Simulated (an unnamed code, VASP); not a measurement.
**Two plane-wave programs on LaBeGe3**

POSCAR

```
LaBeGe3
1.0
    3.0480230000      5.2793260000      0.0000000000
   -3.0480230000      5.2793260000      0.0000000000
    0.0000000000      0.0000000000      5.6689560000
La Be Ge
2 2 6
Direct
    0.3333000000      0.3334000000      0.7500000000
    0.6666000000      0.6667000000      0.2500000000
    0.0000000000      0.0000000000      0.0000000000
    0.0000000000      0.0000000000      0.5000000000
    0.1933500000      0.1933500000      0.2500000000
    0.8066500000      0.3867000000      0.7500000000
    0.6133000000      0.1933500000      0.2500000000
    0.8066500000      0.8066500000      0.7500000000
    0.1933500000      0.6133000000      0.2500000000
    0.3867000000      0.8066500000      0.7500000000
```

Contents of INCAR.step1:

```
ALGO = Normal
EDIFF = 1E-4
ENCUT = 520
GGA = PE
ISMEAR = 0
KPAR = 2
LASPH = True
LCHARG = False
LREAL = False
LWAVE = True
NBANDS = 66
NELM = 100
PREC = Accurate
SIGMA = 0.0154
```

File INCAR.step2:

```
ALGO = Normal
EDIFF = 1E-6
ENCUT = 520
ISIF = 2
ISMEAR = 0
ISTART = 1
KPAR = 2
LASPH = True
LCHARG = False
LMIXTAU = True
LREAL = False
LWAVE = False
METAGGA = R2SCAN
NBANDS = 66
NELM = 100
PREC = Accurate
SIGMA = 0.0154
```

The input KPOINTS:

```
k-points
0
Gamma
  7 7 6
```

Input for the unnamed code:

```yaml
crystal:
  lattice:
    - [3.048023, 5.279326, 0.0]
    - [-3.048023, 5.279326, 0.0]
    - [0.0, 0.0, 5.668956]
  atoms:
    - { symbol: La, position: [0.3333, 0.3334, 0.75] }
    - { symbol: La, position: [0.6666, 0.6667, 0.25] }
    - { symbol: Be, position: [0.0, 0.0, 0.0] }
    - { symbol: Be, position: [0.0, 0.0, 0.5] }
    - { symbol: Ge, position: [0.19335, 0.19335, 0.25] }
    - { symbol: Ge, position: [0.80665, 0.3867, 0.75] }
    - { symbol: Ge, position: [0.6133, 0.19335, 0.25] }
    - { symbol: Ge, position: [0.80665, 0.80665, 0.75] }
    - { symbol: Ge, position: [0.19335, 0.6133, 0.25] }
    - { symbol: Ge, position: [0.3867, 0.80665, 0.75] }
  symmetry: { tolerance: 0.0003 }
kpoints:
  mp_grid: { grid: [7, 7, 6], shift: [0, 0, 0] }
  band_path:
    path:
      - [0.0, 0.0, 0.0]
      - [0.49999994, -2.2e-07, 0.0]
      - [0.66666644, 0.333333, 0.0]
      - [0.0, 0.0, 0.0]
      - [0.0, 0.0, 0.5]
      - [0.49999994, -2.2e-07, 0.5]
      - [0.66666644, 0.333333, 0.5]
      - [0.0, 0.0, 0.5]
      - [0.49999994, -2.2e-07, 0.5]
      - [0.49999994, -2.2e-07, 0.0]
      - [0.66666644, 0.333333, 0.5]
    npoints: 6
magnetization:
  spin_polarized: false
scf:
  occupations: { method: gaussian, width: 0.0154 }
  lower_state_search: "off"
  max_iter: 200
hamiltonian:
  pseudopotentials: { kind: paw }
  xc: r2scan
basis:
  ecutwfc: 500
  fft_grid_basis: typed
output:
  forces: true
  stress: true
  eigenvalues: true
  bader: true
  populations: true
  elf: true
  write_potential: true
  volumetric_format: npy
  dos:
    e_range: [-12, 8]
    de: 0.05
    projected: { site_lists: { Be: [Be], Ge: [Ge], La: [La] } }
checkpoint:
  read: saved_state
```

Alike in both runs: task single point; functional r2SCAN; k mesh 7 × 7 × 6; occupations gaussian, width 0.0154 eV; no spin polarisation.

|  | VASP | unnamed code |
| --- | --- | --- |
| version | VASP 6.6.1 | unnamed code |
| potentials or method | VASP PAW PBE potentials, release 64 (La, Be, Ge_d) | PAW plane waves |
| plane-wave cutoff (eV) | 520 | 500 |
| valence electrons in the cell | 110 | 110 |

```csv
,VASP,unnamed code,unnamed code less VASP
pressure (GPa),6.1,6.3,+0.16
"traceless stress, the component that is largest in VASP (GPa)",2.51,2.53,+0.016
rms of the force components (eV/Å),0.172,0.166,-0.0062
```

VASP's potentials were made for PBE, not for r2SCAN. Atom by atom the forces differ by 0.006 eV/Å (rms over components). The unnamed code's warnings: structure snapped to symmetry.

Neither program's run includes spin-orbit coupling.
